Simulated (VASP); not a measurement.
# Si12N16F (a cell with a defect) in VASP: single point with PBE

Aim: the single point of Si12N16F (a cell with a defect) with PBE.

Everything below comes from runs of VASP 6.6.1. Logs are shortened: lines on timing, memory, paths and dates and some standing lists are left out, and cuts for length are marked.

## Step 1: The cell of the first run

The cell holds a defect, 29 atoms: a = 7.663 Å, b = 7.663 Å, c = 5.852 Å, α = 90.00°, β = 90.00°, γ = 120.00°.

## Step 2: Single point, PBE

Input file INCAR:

```
SYSTEM = Si12N16F
PREC     = Accurate       ! precision mode
ENCUT    = 520            ! plane-wave cutoff, eV
EDIFF    = 1E-6           ! SCF threshold, eV
ISMEAR   = -1             ! smearing method
SIGMA    = 0.01           ! smearing width, eV
LREAL    = .FALSE.        ! projectors in reciprocal space
LASPH    = .TRUE.         ! aspherical terms in the spheres
NELM     = 120            ! most SCF steps
ALGO     = Normal         ! electronic algorithm
ISIF     = 2              ! what is computed and relaxed
LWAVE    = .FALSE.        ! write WAVECAR
LCHARG   = .TRUE.         ! write CHGCAR
GGA      = PE             ! functional
LELF     = .TRUE.         ! ELF
LVHAR    = .TRUE.       
NELECT   = 136.0        
NBANDS   = 88             ! bands
GGA_COMPAT= .FALSE.
```

Input file KPOINTS:

```
regular mesh
0
G
  1 1 1
  0 0 0
```

Input file POSCAR:

```
Si12N16F
1.0
    7.6633883300      0.0000000000      0.0000000000
   -3.8316941700      6.6366889800      0.0000000000
    0.0000000000      0.0000000000      5.8522780000
Si N F
12 16 1
Direct
    0.2301273734      0.8209207960      0.3714367294
    0.4029760124      0.2270736213      0.1205320390
    0.8254005752      0.5963140674      0.1188808871
    0.1808401734      0.4091820497      0.3717791602
    0.6092479091      0.7817435796      0.3804897853
    0.7703559776      0.1777989000      0.1196011194
    0.2276074574      0.8253639754      0.8708103067
    0.4083733875      0.2305969143      0.6199748201
    0.8236264289      0.6033375998      0.6163550330
    0.1760041655      0.4041168734      0.8716419487
    0.5916447905      0.7692510551      0.8756615800
    0.7740757163      0.1803201873      0.6186387591
    0.3407691064      0.6700900123      0.3682540371
    0.6652386327      0.3349353882      0.1116734372
    0.9675421476      0.6468168108      0.3662729283
    0.2910904065      0.9644260895      0.1219176533
    0.6791388420      0.7143525957      0.1256891761
    0.3360978323      0.2999216938      0.3695147428
    0.0348309288      0.3264829807      0.1222088219
    0.6853867838      0.0408485317      0.3691921334
    0.3300253334      0.6668296516      0.8808607520
    0.6699685036      0.3376320642      0.6240352902
    0.9646996155      0.6778270028      0.8673316613
    0.3054945208      0.9658010221      0.6212710674
    0.6318461883      0.6683742471      0.6305491639
    0.3242508349      0.2889513138      0.8708275649
    0.0379144141      0.3406398894      0.6214084498
    0.7082651431      0.0350225844      0.8685643437
   -0.0575351279     -0.0538532092      0.4959221008
```

Potentials or basis: VASP PAW PBE potentials, release 64 (Si, N, F).

Command:

```
cat potpaw_PBE.64/Si/POTCAR potpaw_PBE.64/N/POTCAR potpaw_PBE.64/F/POTCAR > POTCAR
mpirun -np 1 vasp_gam > vasp.out
```

OUTCAR:

```text
SYSTEM = Si12N16F
   PREC = Accurate
   ENCUT = 520
   EDIFF = 1E-6
   ISMEAR = -1
   LREAL = .FALSE.
   LASPH = .TRUE.
   NELM = 120
   ISIF = 2
   GGA = PE
   NELECT = 136.0

 ion  position               nearest neighbor table
   1  0.230  0.821  0.371-  13 1.74  16 1.75  24 1.75  15 1.77   7 2.92   7 2.93   4 2.98   9 3.06
                             5 3.07   3 3.07   2 3.08   8 3.09
   2  0.403  0.227  0.121-  18 1.73  26 1.74  16 1.75  14 1.75   8 2.92   8 2.93   6 3.02   7 3.05
                             3 3.05  10 3.06   4 3.06   1 3.08
   3  0.825  0.596  0.119-  15 1.74  23 1.74  14 1.75  17 1.76   9 2.91   9 2.94   6 3.02   7 3.05
                             2 3.05  11 3.06   1 3.07   5 3.08
   4  0.181  0.409  0.372-  27 1.74  13 1.75  19 1.75  18 1.76  10 2.93  10 2.93   1 2.98   2 3.06
                             8 3.07  12 3.07   5 3.09   6 3.10
   5  0.609  0.782  0.380-  17 1.75  25 1.75  20 1.77  13 1.79  29 2.31  11 2.90   9 2.95  11 2.96
                            12 3.00   6 3.05   1 3.07   3 3.08   4 3.09
   6  0.770  0.178  0.120-  20 1.73  28 1.75  14 1.75  19 1.76  12 2.92  12 2.93   3 3.02   2 3.02
                             5 3.05  10 3.06  11 3.07   4 3.10
   7  0.228  0.825  0.871-  24 1.73  16 1.74  21 1.75  23 1.75   1 2.92   1 2.93  11 3.03   3 3.05
                             2 3.05  10 3.05   8 3.07   9 3.07
   8  0.408  0.231  0.620-  18 1.74  22 1.75  26 1.75  24 1.77   2 2.92   2 2.93  12 3.01   9 3.03
                             4 3.07   7 3.07  10 3.08   1 3.09
   9  0.824  0.603  0.616-  23 1.74  15 1.76  22 1.77  25 1.77  29 2.42   3 2.91   3 2.94   5 2.95
                             8 3.03  11 3.06   1 3.06  12 3.07   7 3.07
  10  0.176  0.404  0.872-  27 1.73  19 1.74  26 1.75  21 1.75   4 2.93   4 2.93  11 3.01   7 3.05
                            12 3.06   2 3.06   6 3.06   8 3.08
  11  0.592  0.769  0.876-  25 1.73  17 1.75  21 1.75  28 1.77   5 2.90   5 2.96  10 3.01   7 3.03
                             9 3.06   3 3.06   6 3.07  12 3.12
  12  0.774  0.180  0.619-  20 1.73  22 1.75  28 1.75  27 1.76   6 2.92   6 2.93   5 3.00   8 3.01
                            10 3.06   4 3.07   9 3.07  11 3.12
  13  0.341  0.670  0.368-   1 1.74   4 1.75   5 1.79
  14  0.665  0.335  0.112-   3 1.75   2 1.75   6 1.75
  15  0.968  0.647  0.366-   3 1.74   9 1.76   1 1.77
  16  0.291  0.964  0.122-   7 1.74   1 1.75   2 1.75
  17  0.679  0.714  0.126-  11 1.75   5 1.75   3 1.76
  18  0.336  0.300  0.370-   2 1.73   8 1.74   4 1.76
[... 8 lines left out ...]
  27  0.038  0.341  0.621-  10 1.73   4 1.74  12 1.76
  28  0.708  0.035  0.869-   6 1.75  12 1.75  11 1.77
  29  0.942  0.946  0.496-   5 2.31   9 2.42

  LATTYP: Found a hexagonal cell.
 ALAT       =     7.6633883300
 C/A-ratio  =     0.7636671597

  Lattice vectors:

 A1 = (   7.6633883300,   0.0000000000,   0.0000000000)
 A2 = (  -3.8316941700,   6.6366889800,   0.0000000000)
 A3 = (   0.0000000000,   0.0000000000,   5.8522780000)

Analysis of symmetry for initial positions (statically):
=====================================================================
 Subroutine PRICEL returns:
 Original cell was already a primitive cell.

 Routine SETGRP: Setting up the symmetry group for a
 hexagonal supercell.

 Subroutine GETGRP returns: Found  1 space group operations
 (whereof  1 operations were pure point group operations)
 out of a pool of 24 trial point group operations.

The static configuration has the point symmetry C_1 .

Analysis of symmetry for dynamics (positions and initial velocities):
=====================================================================
 Subroutine PRICEL returns:
 Original cell was already a primitive cell.

 Routine SETGRP: Setting up the symmetry group for a
 hexagonal supercell.

 Subroutine GETGRP returns: Found  1 space group operations
 (whereof  1 operations were pure point group operations)
 out of a pool of 24 trial point group operations.

The dynamic configuration has the point symmetry C_1 .

 Subroutine INISYM returns: Found  1 space group operations
 (whereof  1 operations are pure point group operations),
 and found     1 'primitive' translations

----------------------------------------------------------------------------------------

                                     Primitive cell

  volume of cell :     297.6441

  direct lattice vectors                    reciprocal lattice vectors
     7.663388330  0.000000000  0.000000000     0.130490582  0.075338772  0.000000000
    -3.831694170  6.636688980  0.000000000     0.000000000  0.150677545  0.000000000
     0.000000000  0.000000000  5.852278000     0.000000000  0.000000000  0.170873632

  length of vectors
     7.663388330  7.663388339  5.852278000     0.150677545  0.150677545  0.170873632

  position of ions in fractional coordinates (direct lattice)
     0.230127373  0.820920796  0.371436729
     0.402976012  0.227073621  0.120532039
     0.825400575  0.596314067  0.118880887
     0.180840173  0.409182050  0.371779160
     0.609247909  0.781743580  0.380489785
     0.770355978  0.177798900  0.119601119
[... 21 lines left out ...]
     0.708265143  0.035022584  0.868564344
     0.942464872  0.946146791  0.495922101

  ion indices of the primitive-cell ions
   primitive index   ion index
                 1           1
                 2           2
                 3           3
                 4           4
                 5           5
                 6           6
[... 21 lines left out ...]
                28          28
                29          29

----------------------------------------------------------------------------------------

 KPOINTS: regular mesh

Automatic generation of k-mesh.
 Grid dimensions read from file:
 generate k-points for:    1    1    1

 Generating k-lattice:

  Cartesian coordinates                     Fractional coordinates (reciprocal lattice)
     0.130490582  0.075338772  0.000000000     1.000000000  0.000000000  0.000000000
     0.000000000  0.150677545  0.000000000     0.000000000  1.000000000  0.000000000
     0.000000000  0.000000000  0.170873632     0.000000000  0.000000000  1.000000000

  Length of vectors
     0.150677545  0.150677545  0.170873632

  Shift w.r.t. Gamma in fractional coordinates (k-lattice)
     0.000000000  0.000000000  0.000000000

 Subroutine IBZKPT returns following result:
 ===========================================

 Found      1 irreducible k-points:

 Following reciprocal coordinates:
            Coordinates               Weight
  0.000000  0.000000  0.000000      1.000000
   k-points           NKPTS =      1   k-points in BZ     NKDIM =      1   number of bands    NBANDS=     88
   number of dos      NEDOS =    301   number of ions     NIONS =     29
   total plane-waves  NPLWV = 172800
   dimension x,y,z NGX =    60 NGY =   60 NGZ =   48
   dimension x,y,z NGXF=   120 NGYF=  120 NGZF=   96
   ions per type =              12  16   1
   NGX,Y,Z   is equivalent  to a cutoff of  13.02, 13.02, 13.64 a.u.
   NGXF,Y,Z  is equivalent  to a cutoff of  26.03, 26.03, 27.27 a.u.
 SYSTEM =  Si12N16F
   PREC   = accura    normal or accurate (medium, high low for compatibility)
   ISTART =      0    job   : 0-new  1-cont  2-samecut
   ICHARG =      2    charge: 1-file 2-atom 10-const
   ISPIN  =      1    spin polarized calculation?
   LNONCOLLINEAR =      F non collinear calculations
   LSORBIT =      F    spin-orbit coupling
   LASPH  =      T    aspherical Exc in radial PAW
   ENCUT  =  520.0 eV  38.22 Ry    6.18 a.u.  14.25 14.25 10.88*2*pi/ulx,y,z
   NELM   =    120;   NELMIN=  2; NELMDL= -5     # of ELM steps
   EDIFF  = 0.1E-05   stopping-criterion for ELM
   LREAL  =      F    real-space projection
   EDIFFG = 0.1E-04   stopping-criterion for IOM
   NSW    =      0    number of steps for IOM
   IBRION =     -1    ionic relax: 0-MD 1-quasi-New 2-CG
   NFREE  =      0    steps in history (QN), initial steepest desc. (CG)
   ISIF   =      2    stress and relaxation
   ISYM   =      2    0-nonsym 1-usesym 2-fastsym
   POTIM  = 0.5000    time-step for ionic-motion
   TEBEG  =    0.0;   TEEND  =   0.0 temperature during run
   PSTRESS=    0.0 pullay stress
   NELECT =     136.0000    total number of electrons
   NUPDOWN=      -1.0000    fix difference up-down
   EMIN   =  10.00;   EMAX   =-10.00  energy-range for DOS
   EFERMI =   0.00;   METHOD = LEGACY
   ISMEAR =    -1;   SIGMA  =   0.01  broadening in eV -4-tet -1-fermi 0-gaus
   EFERMI_NEDOS =   21; number of points for ismear=-14 and -15
   IALGO  =     38    algorithm
   IMIX   =      4    mixing-type and parameters
     AMIX     =   0.40;   BMIX     =  1.00
     AMIX_MAG =   1.60;   BMIX_MAG =  1.00
  volume/ion in A,a.u.               =      10.26        69.26
  Fermi-wavevector in a.u.,A,eV,Ry     =   1.260923  2.382800 21.632283  1.589928
  Thomas-Fermi vector in A             =   2.394409
   LORBIT       =      0    0 simple, 1 ext, 2 COOP (PROOUT), +10 PAW based schemes
   GGA     = PE    functional components
   LHFCALC =     F    Hartree Fock is set to
   AEXX    =    0.0000 exact exchange contribution
   IVDW    =     0    specifies the selected vdW correction
   LEPSILON=     F    determine dielectric tensor
   LRPA    =     F    only Hartree local field effects (RPA)
 non-spin polarized calculation
  energy-cutoff  :      520.00
  volume of cell :      297.64
 maximum number of plane-waves:      3980
 NGX is ok and might be reduce to    60
   NGX = 29   NGY = 29   NGZ = 21

 number of electron     136.0000009 magnetization

 Free energy of the ion-electron system (eV)
  ---------------------------------------------------
  ext. energy  EPLUGINS =         0.00000000
  ---------------------------------------------------
  free energy    TOTEN  =      -219.88633422 eV

  energy without entropy =     -219.88633422  energy(sigma->0) =     -219.88633422

 E-fermi :   7.0315     XC(G=0): -10.9512

 val. band max:        6.7169842200   @ k =   0.0000   0.0000   0.0000
 cond. band min:      10.9156550734   @ k =   0.0000   0.0000   0.0000
 fundamental gap:      4.1986708533
 Fermi energy:         7.0315352929

 k-point     1 :       0.0000    0.0000    0.0000
  band No.  band energies     occupation
      1     -13.8388      2.00000
      2     -11.3173      2.00000
      3      -9.9707      2.00000
      4      -9.9346      2.00000
      5      -9.2893      2.00000
      6      -9.2434      2.00000
[... 72 lines left out ...]
     79      12.8010      0.00000
     80      13.7230      0.00000
 [bands above 80 left out]

------------------------ aborting loop because EDIFF is reached ----------------------------------------

  FORCE on cell =-STRESS in cart. coord.  units (eV):
  Direction    XX          YY          ZZ          XY          YZ          ZX
  --------------------------------------------------------------------------------------
  -------------------------------------------------------------------------------------
  Total        1.7734510      0.8363000     30.1802093     -1.6651870     -0.1144544     -0.9610944
  in kB        9.5462440      4.5016884    162.4559350     -8.9634736     -0.6160923     -5.1734398
  external PRESSURE =      58.8346225 kB  Pullay stress =       0.0000000 kB

 VOLUME and BASIS-vectors are now :
 -----------------------------------------------------------------------------
  energy-cutoff  :      520.00
  volume of cell :      297.64
      direct lattice vectors                 reciprocal lattice vectors
     7.663388330  0.000000000  0.000000000     0.130490582  0.075338772  0.000000000
    -3.831694170  6.636688980  0.000000000     0.000000000  0.150677545  0.000000000
     0.000000000  0.000000000  5.852278000     0.000000000  0.000000000  0.170873632

 POSITION                                       TOTAL-FORCE (eV/Angst)
 -----------------------------------------------------------------------------------
     -1.38196      5.44820      2.17375         0.009826      0.019079      0.003552
      2.21808      1.50702      0.70539        -0.018821     -0.007262      0.006637
      4.04047      3.95755      0.69572        -0.014148     -0.002583     -0.018144
     -0.18201      2.71561      2.17576        -0.001729      0.006923      0.006026
      1.67350      5.18819      2.22673         0.025213      0.009784     -0.000196
      5.22227      1.18000      0.69994         0.016353     -0.005465      0.006124
[... 21 lines left out ...]
      5.29351      0.23243      5.08308         0.008234      0.002410      0.002516
      3.59713      6.27928      2.90227        -0.019368      0.006080     -0.090302
 -----------------------------------------------------------------------------------
    total drift:                               -0.000285      0.000345     -0.000297

  FREE ENERGIE OF THE ION-ELECTRON SYSTEM (eV)
  ---------------------------------------------------
  free  energy   TOTEN  =      -219.8863342181 eV

  energy  without entropy=     -219.8863342181  energy(sigma->0) =     -219.88633422
```

It took 92 s on 1 thread of Intel Xeon (Emerald Rapids), shared host; peak memory 0.4 GiB.

Results:

```yaml
Free_energy: -219.8863 eV
Largest_force: 0.093 eV/Å
```

Forces on the atoms (eV/Å):
```
Si   0.010  0.019  0.004
Si  -0.019 -0.007  0.007
Si  -0.014 -0.003 -0.018
Si  -0.002  0.007  0.006
Si   0.025  0.010  0.000
Si   0.016 -0.005  0.006
Si   0.001 -0.018  0.007
Si   0.004  0.013  0.000
Si  -0.006 -0.004  0.012
Si   0.008 -0.007 -0.005
Si   0.017 -0.001  0.005
Si   0.008 -0.001  0.002
N    0.008 -0.004  0.008
N   -0.001  0.014  0.006
N    0.011 -0.003  0.005
N    0.003  0.001  0.009
N    0.010 -0.010  0.006
N   -0.001 -0.011  0.000
N   -0.005  0.000  0.004
N   -0.030  0.011 -0.002
N   -0.009  0.003 -0.001
N   -0.003 -0.009  0.004
N   -0.009  0.011  0.008
N   -0.031 -0.008 -0.009
N    0.016  0.004  0.013
N   -0.005 -0.001  0.007
N    0.007 -0.009  0.005
N    0.008  0.002  0.003
F   -0.019  0.006 -0.090
```

Levels at points of the mesh, in eV from the Fermi level:
```csv
k point,band 66,band 67,band 68,band 69,band 70,band 71
"(0.00, 0.00, 0.00)",-0.61,-0.56,-0.31,3.88,4.14,4.20
```

Caveat: the k points lie up to 1.07 Å⁻¹ apart, too coarse for converged energies, forces and pressures; the cell carries a net charge on a neutralising background, which shifts energy and pressure; the cell is charged against a uniform background, so pressure and absolute levels hang on convention.
